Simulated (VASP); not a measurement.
Here is a VASP 6.6.1 calculation.

File INCAR:

```
PREC     = Accurate       # precision mode
ENCUT    = 600            # plane-wave cutoff, eV
EDIFF    = 1E-6           # SCF threshold, eV
ISMEAR   = 0              # smearing method
SIGMA    = 0.1            # smearing width, eV
LREAL    = False          # projectors in reciprocal space
LASPH    = True           # aspherical terms in the spheres
NELM     = 120            # most SCF steps
ALGO     = Normal         # electronic algorithm
ISIF     = 2              # what is computed and relaxed
LWAVE    = False          # write WAVECAR
LCHARG   = False          # write CHGCAR
GGA      = PE             # functional
NBANDS   = 12             # bands
GGA_COMPAT= False
```

File KPOINTS:

```
regular mesh
0
Gamma
  18 18 18
```

The input POSCAR:

```
SbC
1.0
    3.1146848555      0.0000000000      0.0000000000
    0.0000000000      3.1146848555      0.0000000000
    0.0000000000      0.0000000000      3.1146848555
Sb C
1 1
Direct
    0.0000000000      0.0000000000      0.0000000000
    0.5000000000      0.5000000000      0.5000000000
```

Potentials or basis: VASP PAW PBE potentials, release 64 (Sb, C).

Command:

```console
$ cat potpaw_PBE.64/Sb/POTCAR potpaw_PBE.64/C/POTCAR > POTCAR
$ mpirun -np 1 vasp_std > vasp.out
```

**Question.** What does it give for the pressure?

**Answer.** -0.5 GPa.

**Question.** What does it give for the band gap on the k mesh?

**Answer.** Zero (an odd number of electrons rules out a gap without spin polarisation).

Caveat: spin-orbit coupling is left out, which moves the levels of the heavy elements; an odd number of electrons without spin polarisation forces a metal; a magnetic or distorted state may lie lower.

Run time: the PBE single point behind this (2 atoms in its input) took 82 s (wall time) on one MPI rank of Intel Xeon 8481C. The host was shared with other jobs.
